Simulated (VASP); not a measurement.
Wanted: the native input for a VASP 6.6.1 run.

```
Task                   : single point
Functional             : PBE
Potentials or basis    : VASP PAW PBE potentials, release 64 (K_sv, Ti_sv)
Cutoff                 : 550 eV
k mesh                 : 6 × 6 × 4
Occupations            : gaussian, width 0.1 eV
Spin                   : no spin polarisation
Dipole correction      : no
Second try             : not_converged
Further INCAR settings : ALGO = All; EDIFF = 1e-06; NBANDS = 34
```

The structure of K3Ti2 lies in POSCAR:

```
K3Ti2
1.0
    7.7907291322      0.0000000000      0.0000000000
   -3.8953645661      6.7469693425      0.0000000000
    0.0000000000      0.0000000000      4.6802739992
K Ti
3 2
Direct
    0.5000000000      0.0000000000      0.5000000000
    0.0000000000      0.5000000000      0.5000000000
    0.5000000000      0.5000000000      0.5000000000
    0.0000000000      0.0000000000      0.2897211680
    0.0000000000      0.0000000000      0.7102788320
```

The cell was generated, and may not be a known phase.

One way to write it, as run:

INCAR

```
SYSTEM = K3Ti2
PREC = Accurate ; ENCUT = 550
EDIFF = 1E-6 ; ISMEAR = 0
SIGMA = 0.1 ; LREAL = .FALSE.
LASPH = .TRUE. ; NELM = 300
ALGO = All ; ISIF = 2
LWAVE = .FALSE. ; LCHARG = .FALSE.
GGA = PE ; NBANDS = 34
GGA_COMPAT = .FALSE. ; ISEARCH = 1
KPAR = 4
```

KPOINTS

```
regular mesh
0
G
  6 6 4
  0 0 0
```

Potentials or basis: VASP PAW PBE potentials, release 64 (K_sv, Ti_sv).

The run is started by

```console
$ cat potpaw_PBE.64/K_sv/POTCAR potpaw_PBE.64/Ti_sv/POTCAR > POTCAR
$ mpirun -np 4 vasp_std > vasp.out
```

Results of the run:

```json
{"Pressure": "0.4 GPa", "Largest force": "0.625 eV/Å", "Band gap on the k mesh": "zero (an odd number of electrons rules out a gap without spin polarisation)"}
```

Caveat: atoms lie so close that the PAW spheres overlap strongly, which falsifies energies and pressures.

Wall time 120 s on 4 MPI ranks on Intel(R) Xeon(R) Platinum 8259CL CPU @ 2.50GHz (Skylake/Cascade Lake), with other jobs on the host, peak memory 0.59 GiB a rank.
